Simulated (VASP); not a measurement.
# WS2 (P6_3/mmc) in VASP: a series of runs

Runs on WS2. Level: PBE. Tasks: relaxation of cell and atoms, single point.

Everything below comes from runs of VASP 6.6.1. Logs are shortened: lines on timing, memory, paths and dates and some standing lists are left out, and cuts for length are marked.

## 1. The cell of the first run

The structure is hexagonal, space group P6_3/mmc (No. 194). Conventional cell: a = 3.188 Å, b = 3.188 Å, c = 14.871 Å, α = 90.00°, β = 90.00°, γ = 120.00°. Within 3.2 Å of W (site symmetry -6m2) lie 6 S at 2.42 Å and 6 W at 3.19 Å. S (site symmetry 3m) has 3 W at 2.42 Å and 7 S at 3.14 to 3.19 Å within 3.2 Å.

## 2. Relaxation of cell and atoms, PBE

Contents of INCAR:

```
PREC = Accurate
ENCUT = 600
EDIFF = 1E-7
ISMEAR = 0
SIGMA = 0.02
LREAL = F
LASPH = T
NELM = 100
ALGO = Normal
ISIF = 3
LWAVE = F
LCHARG = F
GGA = PE
IBRION = 2
NSW = 100
EDIFFG = -0.005
```

Contents of KPOINTS:

```
Automatic mesh
0
Gamma
  12 12 2
```

Contents of POSCAR:

```
WS2
1.0
    3.1877751688      0.0000000000      0.0000000000
   -1.5938875844      2.7606942778      0.0000000000
    0.0000000000      0.0000000000     14.8712780525
W S
2 4
Direct
    0.3333333333      0.6666666667      0.2500000000
    0.6666666667      0.3333333333      0.7500000000
    0.3333333333      0.6666666667      0.6443541037
    0.6666666667      0.3333333333      0.1443541037
    0.3333333333      0.6666666667      0.8556458963
    0.6666666667      0.3333333333      0.3556458963
```

Potentials or basis: VASP PAW PBE potentials, release 64 (W_sv, S).

On the command line:

```bash
> cat potpaw_PBE.64/W_sv/POTCAR potpaw_PBE.64/S/POTCAR > POTCAR
> mpirun -np 1 vasp_std > vasp.out
```

OUTCAR:

```text
PREC = Accurate
   ENCUT = 600
   EDIFF = 1E-7
   ISMEAR = 0
   LREAL = F
   LASPH = T
   NELM = 100
   ISIF = 3
   GGA = PE
   IBRION = 2
   NSW = 100
   EDIFFG = -0.005

 ion  position               nearest neighbor table
   1  0.333  0.667  0.250-   4 2.42   6 2.42   4 2.42   6 2.42   4 2.42   6 2.42
   2  0.667  0.333  0.750-   3 2.42   5 2.42   3 2.42   5 2.42   3 2.42   5 2.42
   3  0.333  0.667  0.644-   2 2.42   2 2.42   2 2.42
   4  0.667  0.333  0.144-   1 2.42   1 2.42   1 2.42
   5  0.333  0.667  0.856-   2 2.42   2 2.42   2 2.42
   6  0.667  0.333  0.356-   1 2.42   1 2.42   1 2.42

  LATTYP: Found a hexagonal cell.
 ALAT       =     3.1877751688
 C/A-ratio  =     4.6650962709

  Lattice vectors:

 A1 = (   3.1877751688,   0.0000000000,   0.0000000000)
 A2 = (  -1.5938875844,   2.7606942778,   0.0000000000)
 A3 = (   0.0000000000,   0.0000000000,  14.8712780525)

Analysis of symmetry for initial positions (statically):
=====================================================================
 Subroutine PRICEL returns:
 Original cell was already a primitive cell.

 Routine SETGRP: Setting up the symmetry group for a
 hexagonal supercell.

 Subroutine GETGRP returns: Found 24 space group operations
 (whereof 12 operations were pure point group operations)
 out of a pool of 24 trial point group operations.

The static configuration has the point symmetry D_3d.
 The point group associated with its full space group is D_6h.

Analysis of symmetry for dynamics (positions and initial velocities):
=====================================================================
 Subroutine PRICEL returns:
 Original cell was already a primitive cell.

 Routine SETGRP: Setting up the symmetry group for a
 hexagonal supercell.

 Subroutine GETGRP returns: Found 24 space group operations
 (whereof 12 operations were pure point group operations)
 out of a pool of 24 trial point group operations.

The dynamic configuration has the point symmetry D_3d.
 The point group associated with its full space group is D_6h.

 Subroutine INISYM returns: Found 24 space group operations
 (whereof 12 operations are pure point group operations),
 and found     1 'primitive' translations

----------------------------------------------------------------------------------------

                                     Primitive cell

  volume of cell :     130.8743

  direct lattice vectors                    reciprocal lattice vectors
     3.187775169  0.000000000  0.000000000     0.313698409  0.181113861  0.000000000
    -1.593887584  2.760694278  0.000000000     0.000000000  0.362227722  0.000000000
     0.000000000  0.000000000 14.871278052     0.000000000  0.000000000  0.067243716

  length of vectors
     3.187775169  3.187775169 14.871278052     0.362227722  0.362227722  0.067243716

  position of ions in fractional coordinates (direct lattice)
     0.333333333  0.666666667  0.250000000
     0.666666667  0.333333333  0.750000000
     0.333333333  0.666666667  0.644354104
     0.666666667  0.333333333  0.144354104
     0.333333333  0.666666667  0.855645896
     0.666666667  0.333333333  0.355645896

  ion indices of the primitive-cell ions
   primitive index   ion index
                 1           1
                 2           2
                 3           3
                 4           4
                 5           5
                 6           6

----------------------------------------------------------------------------------------

 KPOINTS: Automatic mesh

Automatic generation of k-mesh.
 Grid dimensions read from file:
 generate k-points for:   12   12    2

 Generating k-lattice:

  Cartesian coordinates                     Fractional coordinates (reciprocal lattice)
     0.026141534  0.015092822  0.000000000     0.083333333  0.000000000  0.000000000
     0.000000000  0.030185644  0.000000000     0.000000000  0.083333333  0.000000000
     0.000000000  0.000000000  0.033621858     0.000000000  0.000000000  0.500000000

  Length of vectors
     0.030185644  0.030185644  0.033621858

  Shift w.r.t. Gamma in fractional coordinates (k-lattice)
     0.000000000  0.000000000  0.000000000

 Subroutine IBZKPT returns following result:
 ===========================================

 Found     38 irreducible k-points:

 Following reciprocal coordinates:
            Coordinates               Weight
  0.000000  0.000000  0.000000      1.000000
  0.083333 -0.000000  0.000000      6.000000
  0.166667 -0.000000  0.000000      6.000000
  0.250000 -0.000000  0.000000      6.000000
  0.333333 -0.000000  0.000000      6.000000
  0.416667 -0.000000  0.000000      6.000000
[... 16 lines left out ...]
  0.250000 -0.000000  0.500000      6.000000
  0.333333 -0.000000  0.500000      6.000000
 [... further k-points ...]
   k-points           NKPTS =     38   k-points in BZ     NKDIM =     38   number of bands    NBANDS=     31
   number of dos      NEDOS =    301   number of ions     NIONS =      6
   total plane-waves  NPLWV =  94080
   dimension x,y,z NGX =    28 NGY =   28 NGZ =  120
   dimension x,y,z NGXF=    56 NGYF=   56 NGZF=  240
   ions per type =               2   4
   NGX,Y,Z   is equivalent  to a cutoff of  14.60, 14.60, 13.41 a.u.
   NGXF,Y,Z  is equivalent  to a cutoff of  29.20, 29.20, 26.83 a.u.
 SYSTEM =  unknown system
   PREC   = accura    normal or accurate (medium, high low for compatibility)
   ISTART =      0    job   : 0-new  1-cont  2-samecut
   ICHARG =      2    charge: 1-file 2-atom 10-const
   ISPIN  =      1    spin polarized calculation?
   LNONCOLLINEAR =      F non collinear calculations
   LSORBIT =      F    spin-orbit coupling
   LASPH  =      T    aspherical Exc in radial PAW
   ENCUT  =  600.0 eV  44.10 Ry    6.64 a.u.   6.37  6.37 29.70*2*pi/ulx,y,z
   NELM   =    100;   NELMIN=  2; NELMDL= -5     # of ELM steps
   EDIFF  = 0.1E-06   stopping-criterion for ELM
   LREAL  =      F    real-space projection
   EDIFFG = -.5E-02   stopping-criterion for IOM
   NSW    =    100    number of steps for IOM
   IBRION =      2    ionic relax: 0-MD 1-quasi-New 2-CG
   NFREE  =      1    steps in history (QN), initial steepest desc. (CG)
   ISIF   =      3    stress and relaxation
   ISYM   =      2    0-nonsym 1-usesym 2-fastsym
   POTIM  = 0.5000    time-step for ionic-motion
   TEBEG  =    0.0;   TEEND  =   0.0 temperature during run
   PSTRESS=    0.0 pullay stress
   NELECT =      52.0000    total number of electrons
   NUPDOWN=      -1.0000    fix difference up-down
   EMIN   =  10.00;   EMAX   =-10.00  energy-range for DOS
   EFERMI =   0.00;   METHOD = LEGACY
   ISMEAR =     0;   SIGMA  =   0.02  broadening in eV -4-tet -1-fermi 0-gaus
   EFERMI_NEDOS =   21; number of points for ismear=-14 and -15
   IALGO  =     38    algorithm
   IMIX   =      4    mixing-type and parameters
     AMIX     =   0.40;   BMIX     =  1.00
     AMIX_MAG =   1.60;   BMIX_MAG =  1.00
  volume/ion in A,a.u.               =      21.81       147.20
  Fermi-wavevector in a.u.,A,eV,Ry     =   1.203533  2.274347 19.707912  1.448491
  Thomas-Fermi vector in A             =   2.339283
   LORBIT       =      0    0 simple, 1 ext, 2 COOP (PROOUT), +10 PAW based schemes
   GGA     = PE    functional components
   LHFCALC =     F    Hartree Fock is set to
   AEXX    =    0.0000 exact exchange contribution
   IVDW    =     0    specifies the selected vdW correction
   LEPSILON=     F    determine dielectric tensor
   LRPA    =     F    only Hartree local field effects (RPA)
 conjugate gradient relaxation of ions
 non-spin polarized calculation
 Gauss-broadening in eV      SIGMA  =   0.02
  energy-cutoff  :      600.00
  volume of cell :      130.87
 maximum number of plane-waves:      4397
 NGX is ok and might be reduce to    28
   NGX = 13   NGY = 13   NGZ = 59

 number of electron      51.9999999 magnetization

 Free energy of the ion-electron system (eV)
  ---------------------------------------------------
  ext. energy  EPLUGINS =         0.00000000
  ---------------------------------------------------
  free energy    TOTEN  =       -47.36563150 eV

  energy without entropy =      -47.36563150  energy(sigma->0) =      -47.36563150

 E-fermi :   4.8724     XC(G=0):  -9.4939

 val. band max:        4.6791842826   @ k =   0.0000   0.0000   0.0000
 cond. band min:       6.3210538345   @ k =   0.3333   0.3333   0.0000
 fundamental gap:      1.6418695518
 Fermi energy:         4.8724396368

 k-point     1 :       0.0000    0.0000    0.0000
  band No.  band energies     occupation
      1     -69.5335      2.00000
      2     -69.5335      2.00000
      3     -33.7615      2.00000
      4     -33.7615      2.00000
      5     -33.6176      2.00000
      6     -33.6176      2.00000
[... 23 lines left out ...]
     30       7.4177      0.00000
     31       7.5243      0.00000

 k-point     2 :       0.0833   -0.0000    0.0000
  band No.  band energies     occupation
      1     -69.5324      2.00000
      2     -69.5324      2.00000
      3     -33.7575      2.00000
      4     -33.7575      2.00000
      5     -33.6398      2.00000
      6     -33.6398      2.00000
[... 23 lines left out ...]
     30       7.3353      0.00000
     31       7.4228      0.00000

 k-point     3 :       0.1667   -0.0000    0.0000
  band No.  band energies     occupation
      1     -69.5294      2.00000
      2     -69.5294      2.00000
      3     -33.7466      2.00000
      4     -33.7466      2.00000
      5     -33.7002      2.00000
      6     -33.7002      2.00000
[... 23 lines left out ...]
     30       7.2161      0.00000
     31       7.2431      0.00000

 k-point     4 :       0.2500   -0.0000    0.0000
  band No.  band energies     occupation
      1     -69.5254      2.00000
      2     -69.5254      2.00000
      3     -33.7816      2.00000
      4     -33.7816      2.00000
      5     -33.7318      2.00000
      6     -33.7317      2.00000
[... 635 lines left out ...]
     30       7.2080      0.00000
     31       7.3377      0.00000

 k-point    23 :       0.2500   -0.0000    0.5000
  band No.  band energies     occupation
      1     -69.5254      2.00000
      2     -69.5254      2.00000
      3     -33.7816      2.00000
      4     -33.7816      2.00000
      5     -33.7317      2.00000
      6     -33.7317      2.00000
[... 23 lines left out ...]
     30       7.0416      0.00000
     31       7.6975      0.00000

 k-point    24 :       0.3333   -0.0000    0.5000
  band No.  band energies     occupation
      1     -69.5213      2.00000
      2     -69.5213      2.00000
      3     -33.8619      2.00000
      4     -33.8619      2.00000
      5     -33.7168      2.00000
      6     -33.7168      2.00000
[... 23 lines left out ...]
     30       7.0829      0.00000
     31       8.1595      0.00000

 [... further k-points ...]
[... 5 lines left out ...]
  --------------------------------------------------------------------------------------
  -------------------------------------------------------------------------------------
  Total       -0.0008052     -0.0008052     -0.0052891      0.0000000      0.0000000      0.0000000
  in kB       -0.0098571     -0.0098571     -0.0647499      0.0000000      0.0000000      0.0000000
  external PRESSURE =      -0.0281547 kB  Pullay stress =       0.0000000 kB

 VOLUME and BASIS-vectors are now :
 -----------------------------------------------------------------------------
  energy-cutoff  :      600.00
  volume of cell :      130.87
      direct lattice vectors                 reciprocal lattice vectors
     3.187775169  0.000000000  0.000000000     0.313698409  0.181113861  0.000000000
    -1.593887584  2.760694278  0.000000000     0.000000000  0.362227722  0.000000000
     0.000000000  0.000000000 14.871278052     0.000000000  0.000000000  0.067243716

 POSITION                                       TOTAL-FORCE (eV/Angst)
 -----------------------------------------------------------------------------------
     -0.00000      1.84046      3.71782        -0.000000      0.000000      0.000000
      1.59389      0.92023     11.15346         0.000000     -0.000000      0.000000
     -0.00000      1.84046      9.58237         0.000000      0.000000     -0.002065
      1.59389      0.92023      2.14673        -0.000000      0.000000     -0.002065
     -0.00000      1.84046     12.72455         0.000000     -0.000000      0.002065
      1.59389      0.92023      5.28891        -0.000000      0.000000      0.002065
 -----------------------------------------------------------------------------------
    total drift:                               -0.000000      0.000000     -0.000000

  FREE ENERGIE OF THE ION-ELECTRON SYSTEM (eV)
  ---------------------------------------------------
  free  energy   TOTEN  =       -47.3656314994 eV

  energy  without entropy=      -47.3656314994  energy(sigma->0) =      -47.36563150

 reached required accuracy - stopping structural energy minimisation
```

It took 1.7 min on 1 thread of Intel Xeon 6975P-C (Granite Rapids), shared host; peak memory 0.38 GiB.

Results:

- Free energy: -47.3656 eV
- Pressure after relaxing: 0.0 GPa
- Band gap on the k mesh: 1.64 eV, indirect (least direct gap 1.80 eV)

Forces in eV/Å, atoms in the order of the input:
```
W    0.000  0.000  0.000
W    0.000  0.000  0.000
S    0.000  0.000 -0.002
S    0.000  0.000 -0.002
S    0.000  0.000  0.002
S    0.000  0.000  0.002
```

Final structure:
```
CELL_PARAMETERS angstrom
3.18778 0.00000 0.00000
-1.59389 2.76069 0.00000
0.00000 0.00000 14.87128
ATOMIC_POSITIONS crystal
W 0.33333 0.66667 0.25000
W 0.66667 0.33333 0.75000
S 0.33333 0.66667 0.64435
S 0.66667 0.33333 0.14435
S 0.33333 0.66667 0.85565
S 0.66667 0.33333 0.35565
```

Caveat: the relaxation stopped at its first step, so nothing moved; spin-orbit coupling is left out, which moves the levels of the heavy elements; this functional lacks dispersion, which binds the layers, so the pressure and a relaxed spacing across them are unreliable. A hybrid or GW would open this gap; PBE tends to underestimate it.

(Continued in part 2 of 2.)
